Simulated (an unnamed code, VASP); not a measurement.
GaSb: VASP beside the unnamed code

```xyz
4
Lattice="4.3492 0.0000 0.0000 -2.1746 3.7665 0.0000 0.0000 0.0000 18.9103" Properties=species:S:1:pos:R:3 pbc="T T T"
Ga    0.0000    2.5110    5.2051
Ga    0.2416    4.6035   10.2603
Sb    2.1746    1.2555    4.5000
Sb    2.4162    3.3480    9.5551
```

Alike in both runs: task single point; functional PBE; dispersion D3(BJ); k mesh 6 × 6 × 1; occupations gaussian, width 0.05 eV; no spin polarisation.

|  | VASP | unnamed code |
| --- | --- | --- |
| version | VASP 6.6.1 | unnamed code |
| potentials or method | VASP PAW PBE potentials, release 64 (Ga_d, Sb) | scalar-relativistic, plane waves, PAW |
| plane-wave cutoff (eV) | 400 | 420 |
| valence electrons in the cell | 36 | 56 |

The unnamed code gave:

| Item | Value |
| --- | --- |
| gap on the k mesh at the Fermi level (eV) | 0.49 |
| least direct gap on the mesh (eV) | 0.49 |
| rms of the force components (eV/Å) | 0.039 |

Problem. Estimate VASP's values.

Solution. gap on the k mesh at the Fermi level (eV): 0.47; least direct gap on the mesh (eV): 0.47; rms of the force components (eV/Å): 0.044.

VASP's potentials hold 36 valence electrons a cell and the unnamed code's 56, so a difference there can come from the potentials and not from the codes.

Spin-orbit coupling is off throughout.

Run times:

- unnamed code: 21 s of wall time on 1 thread of an Arm Neoverse V2, started by `dft run input.yaml --threads 1 --pin off --max-ram 3072MiB --backend cpu --events-out ev --progress --plain --runs-dir out`.

Each time is that of a single run on a shared host, so it is rough. A run may also have computed things that aren't shown. The unnamed code was a development build.
